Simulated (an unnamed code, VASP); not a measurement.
## One calculation of SiO2, two programs

```
CELL_PARAMETERS angstrom
4.17492 0.00000 0.00000
0.00000 4.17492 0.00000
0.00000 0.00000 2.66541
ATOMIC_POSITIONS crystal
Si 0.00000 0.00000 0.00000
Si 0.50000 0.50000 0.50000
O 0.30588 0.30588 0.00000
O 0.19412 0.80588 0.50000
O 0.69412 0.69412 0.00000
O 0.80588 0.19412 0.50000
```

Alike in both runs: functional r2SCAN; dispersion D4; k mesh 6 × 6 × 8; no spin polarisation.

The unnamed code relaxed the structure, and its values are those at the end. VASP's run is a single point on that final structure, the one shown.

```csv
,VASP,unnamed code
version,VASP 6.6.1,unnamed code
potentials or method,"VASP PAW PBE potentials, release 64 (Si, O), cutoff 520 eV","plane waves, PAW"
occupations,"gaussian, width 0.01 eV",fixed
valence electrons in the cell,32,32
```

The unnamed code gave:

| Quantity | Value |
| --- | --- |
| pressure (GPa) | 0.0 |
| rms of the force components (eV/Å) | 0.003 |

Task: Which values does VASP return?

Result: Pressure (GPa): 0.4; rms of the force components (eV/Å): 0.013.

VASP's potentials were made for PBE, not for r2SCAN.
